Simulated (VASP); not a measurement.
## SiSeS: single point with PBE

The system is SiSeS, a slab with vacuum.

```
CELL_PARAMETERS angstrom
3.40593 0.00000 0.00000
-1.70296 2.94962 0.00000
0.00000 0.00000 29.17166
ATOMIC_POSITIONS crystal
Si 0.00000 0.00000 0.31026
S 0.33333 0.66667 0.35494
Se 0.66667 0.33333 0.26036
```

* Program: VASP 6.6.1
* Task: single point
* Functional: PBE
* Potentials or basis: VASP PAW PBE potentials, release 64 (Si, S, Se)
* Cutoff: 520 eV
* k mesh: 12 × 12 × 1
* Occupations: fermi-dirac, width 0.02 eV
* Spin: no spin polarisation

- Largest force: 0.036 eV/Å
- Band gap on the k mesh: 0.68 eV (least direct gap 1.41 eV)

Forces in eV/Å, atoms in the order of the input:
```
Si   0.000  0.000  0.036
S    0.000  0.000 -0.015
Se   0.000  0.000 -0.021
```

Levels at points of the mesh, in eV from the valence-band top:
| k point | band 6 | band 7 | band 8 | band 9 | band 10 | band 11 |
| --- | --- | --- | --- | --- | --- | --- |
| (0.00, 0.00, 0.00) | -1.21 | -0.04 | -0.04 | 2.62 | 3.88 | 4.53 |
| (0.50, 0.00, 0.00) | -2.90 | -1.30 | -0.73 | 0.68 | 4.38 | 5.02 |

It took 83 s on 1 thread of Intel(R) Xeon(R) 6975P-C (Granite Rapids), with other jobs on the host, peak memory 0.47 GiB.
